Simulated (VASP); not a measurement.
**W4Se9: single point with PBE+D3(BJ)**

Slab: W4Se9, a slab with vacuum.

```
W Se
1.0
     6.64000    0.00000    0.00000
    -3.32000    5.75041    0.00000
     0.00000    0.00000   16.15000
W Se
4 9
Direct
  0.02679 0.00925 0.15667
  0.01777 0.50523 0.15536
  0.52723 0.01463 0.15701
  0.52352 0.50765 0.15743
  0.35958 0.17612 0.26138
  0.36047 0.17768 0.05272
  0.34665 0.68015 0.25987
  0.35806 0.67685 0.05489
  0.86057 0.17614 0.26061
  0.85858 0.17287 0.05208
  0.85776 0.67439 0.25952
  0.85611 0.67564 0.05254
  0.20452 0.70641 0.38990
```

* Program: VASP 6.6.1
* Task: single point
* Functional: PBE
* Dispersion: D3(BJ)
* Potentials or basis: VASP PAW PBE potentials, release 64 (W_sv, Se)
* Cutoff: 400 eV
* k mesh: 3 × 3 × 1
* Occupations: fermi-dirac, width 0.05 eV
* Spin: no spin polarisation
* Dipole correction: no
* Further INCAR settings: ALGO = Normal; EDIFF = 1e-06; NBANDS = 67; NELMDL = -8

* Largest force: 0.958 eV/Å
* Band gap on the k mesh: 0.73 eV, indirect (least direct gap 0.79 eV)
* Dispersion energy per atom: -0.336 eV

Forces in eV/Å, atoms in the order of the input:
```
W   -0.058 -0.026 -0.001
W   -0.123 -0.001  0.009
W   -0.054  0.034 -0.003
W   -0.065  0.001 -0.008
Se  -0.057 -0.001  0.045
Se  -0.051  0.004 -0.047
Se  -0.146  0.022  0.032
Se  -0.078  0.006 -0.002
Se  -0.047  0.001  0.044
Se  -0.046 -0.002 -0.046
Se  -0.146 -0.030  0.050
Se  -0.086 -0.006 -0.086
Se   0.958 -0.002  0.013
```

Levels at points of the mesh, in eV from the valence-band top:
```csv
k point,band 51,band 52,band 53,band 54,band 55,band 56,band 57,band 58,band 59,band 60
"(0.00, 0.00, 0.00)",-1.22,-1.17,-0.62,-0.40,0.00,1.23,2.06,2.12,2.12,2.48
```

It took 8 min on 1 thread of Intel Xeon 6975P-C, on a shared host, peak memory 0.58 GiB.

Caveat: spin-orbit coupling is left out, which moves the levels of the heavy elements.
